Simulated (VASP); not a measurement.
**AlGaN2: single point with LDA**

Crystal: AlGaN2.

```
Al Ga N
1.0
     3.14088    0.00000    0.00000
     0.00000    3.14088    0.00000
     0.00000    0.00000    4.55655
Al Ga N
1 1 2
Direct
  0.50000 0.50000 0.50000
  0.00000 0.00000 0.00000
  0.50000 0.00000 0.73826
  0.00000 0.50000 0.26174
```

This cell differs from its parent crystal: strain +0.000 along x and y, +0.030 along z.

```json
{
 "Program": "VASP 6.6.1",
 "Task": "single point",
 "Functional": "LDA",
 "Potentials or basis": "VASP PAW LDA potentials, release 64 (Al, Ga_d, N)",
 "Cutoff": "600 eV",
 "k mesh": "8 × 8 × 6",
 "Occupations": "gaussian, width 0.05 eV",
 "Spin": "no spin polarisation",
 "Dipole correction": "no",
 "Further INCAR settings": "ALGO = Normal; EDIFF = 1e-06; NBANDS = 21"
}
```

| Item | Value |
| --- | --- |
| Pressure | -9.5 GPa |
| Largest force | 0.212 eV/Å |
| Band gap on the k mesh | 2.60 eV |

Forces in eV/Å, atoms in the order of the input:
```
Al   0.000  0.000  0.000
Ga   0.000  0.000  0.000
N    0.000  0.000  0.212
N    0.000  0.000 -0.212
```

Stress tensor (GPa, compression positive):
```
 -8.06   0.00   0.00
  0.00  -8.06   0.00
  0.00   0.00 -12.46
```

Levels at points of the mesh, in eV from the valence-band top:
| k point | band 10 | band 11 | band 12 | band 13 | band 14 | band 15 | band 16 | band 17 |
| --- | --- | --- | --- | --- | --- | --- | --- | --- |
| (0.00, 0.00, 0.00) | -2.16 | -0.35 | 0.00 | 0.00 | 2.60 | 3.54 | 7.55 | 10.78 |
| (0.50, 0.00, 0.00) | -3.03 | -3.02 | -0.89 | -0.58 | 6.73 | 6.94 | 7.99 | 8.20 |
| (0.50, 0.50, 0.00) | -2.34 | -2.33 | -2.33 | -2.32 | 3.13 | 3.13 | 5.75 | 8.31 |
| (0.00, 0.00, 0.50) | -1.45 | -1.45 | -0.93 | -0.93 | 5.00 | 5.08 | 7.52 | 9.04 |
| (0.50, 0.00, 0.50) | -0.98 | -0.88 | -0.79 | -0.48 | 4.78 | 6.18 | 8.89 | 9.15 |
| (0.50, 0.50, 0.50) | -3.89 | -3.21 | -3.18 | -3.18 | 5.83 | 5.83 | 8.22 | 10.22 |

It took 47 s on 1 thread of Intel(R) Xeon(R) Processor (Emerald Rapids), with other jobs on the host, peak memory 0.2 GiB.

Caveat: the cell differs from its parent crystal (strain +0.000 along x and y, +0.030 along z); the cell stands under tension.
